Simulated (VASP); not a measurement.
Wanted: the native input for a VASP 6.6.1 run.

- Task: single point
- Functional: PBE
- Potentials or basis: VASP PAW PBE potentials, release 64 (Si, Ge_d)
- Cutoff: 500 eV
- k mesh: 6 × 6 × 1
- Occupations: gaussian, width 0.2 eV
- Spin: no spin polarisation
- Dipole correction: no
- Further INCAR settings: ALGO = Normal; EDIFF = 1e-06; NBANDS = 46

The structure of SiGe5 lies in POSCAR:

```
SiGe5
1.0
    2.9751019279      0.0000000000      0.0000000000
   -1.4875509639      2.5765138484      0.0000000000
    0.0000000000      0.0000000000     14.9904616672
Si Ge
1 5
Direct
    0.0000000000      0.0000000000      0.0000000000
    0.6666666667      0.3333333333      0.8482833344
    0.0000000000      0.0000000000      0.6730984751
    0.6666666667      0.3333333333      0.5000000000
    0.0000000000      0.0000000000      0.3269015249
    0.6666666667      0.3333333333      0.1517166656
```

The cell was generated, and may not be a known phase.

These files were run (other wordings do the same):

INCAR

```
SYSTEM = SiGe5
PREC = Accurate
ENCUT = 500
EDIFF = 1E-6
ISMEAR = 0
SIGMA = 0.2
LREAL = .False.
LASPH = .True.
NELM = 120
ALGO = Normal
ISIF = 2
LWAVE = .False.
LCHARG = .True.
GGA = PE
LELF = .True.
LVHAR = .True.
NBANDS = 46
GGA_COMPAT = .False.
```

KPOINTS

```
regular mesh
0
Gamma
  6 6 1
  0 0 0
```

Potentials or basis: VASP PAW PBE potentials, release 64 (Si, Ge_d).

Launch:

```console
$ cat potpaw_PBE.64/Si/POTCAR potpaw_PBE.64/Ge_d/POTCAR > POTCAR
$ mpirun -np 1 vasp_std > vasp.out
```

It gave:

```yaml
Pressure: -0.1 GPa
Largest_force: 0.076 eV/Å
Band_gap_on_the_k_mesh: zero (bands 37 and 38 overlap by 9.03 eV)
```

Caveat: the k points lie up to 0.42 Å⁻¹ apart, too coarse for converged energies and pressures of a metal.

Wall time 45 s on 1 thread of Intel Xeon 8481C, with other jobs on the host, peak memory 0.24 GiB.
